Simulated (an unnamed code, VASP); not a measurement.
Two plane-wave programs on InPIr

```
CELL_PARAMETERS angstrom
4.49171 0.00000 0.00000
-2.24586 3.88994 0.00000
0.00000 0.00000 6.20073
ATOMIC_POSITIONS crystal
In 0.66667 0.33333 0.75000
In 0.33333 0.66667 0.25000
P 0.66667 0.33333 0.25000
P 0.33333 0.66667 0.75000
Ir 0.00000 0.00000 0.50000
Ir 0.00000 0.00000 0.00000
```

Change from the starting cell: species swapped into the CeTlCd type (P6_3/mmc, No. 194).

Alike in both runs: task single point; functional PBE; k mesh 6 × 6 × 4; occupations gaussian, width 0.1 eV; no spin polarisation.

```csv
,VASP,unnamed code
version,VASP 6.6.1,unnamed code
potentials or method,"VASP PAW PBE potentials, release 64 (In_d, P, Ir)","scalar-relativistic, plane waves, PAW"
plane-wave cutoff (eV),520,420
valence electrons in the cell,54,70
```

```csv
,VASP,unnamed code,unnamed code less VASP
gap on the k mesh at the Fermi level (eV),none,none,-
pressure (GPa),-4.7,-4.7,+0.04
"traceless stress, the component that is largest in VASP (GPa)",-8.62,-8.68,-0.060
```

A gap of «none» marks a metal or a gap that the smearing closes. VASP's potentials hold 54 valence electrons a cell and the unnamed code's 70, so a difference there can come from the potentials and not from the codes.

Neither program's run includes spin-orbit coupling.

Cost of the runs:

|  | VASP | unnamed code |
| --- | --- | --- |
| wall time | not given | 5.3 s |
| run on | 1 core | 1 thread |
| processor | Intel Xeon 8481C | Arm Neoverse V2 |
| launch command | `mpirun -np 1 vasp_std > vasp.out` | `dft run input.yaml --threads 1 --pin off --max-ram 2560MiB --backend cpu --events-out ev --progress --plain --runs-dir out` |

Each run was timed once on a host shared with other jobs, which can slow it. A time includes anything else that the run computed. The unnamed code was a development build. These times show the scale of the cost.
